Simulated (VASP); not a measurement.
Runs of VASP 6.6.1 on ScAl3. The structure is that of space group Pm-3m (No. 221), or close to it. The cells are those of the table. 

```tsv
task	cell	gap on the mesh (eV)	pressure (GPa)
relaxation of cell and atoms	relaxed from a = 4.088 Å, 4 atoms	none	0.0
single point	a = 4.049 Å, 4 atoms	none	0.0
single point	a = 3.966 Å, 4 atoms	none	6.7
single point	a = 4.008 Å, 4 atoms	none	(a)
single point	a = 4.089 Å, 4 atoms	none	-2.6
```

Alike in all rows: level PBE+D3(BJ); potentials or basis VASP PAW PBE potentials, release 64 (Sc_sv, Al); no spin polarisation; k mesh 10 × 10 × 10; cutoff (eV) 500; smearing gaussian 0.1 eV.

Task: Estimate the missing entries.

Result: (a) 3.1.

Caveats: the cell stands under pressure (at least some runs).

A gap of «none» marks levels without a gap at the run's occupations.

Timing: 5 timed runs behind this (inputs of 4 atoms) took 36 s to 1.7 min of wall time each (median 58 s), on one MPI rank of Intel Xeon (Emerald Rapids) or Intel Xeon 8481C. The hosts were shared with other jobs, which can slow a run.
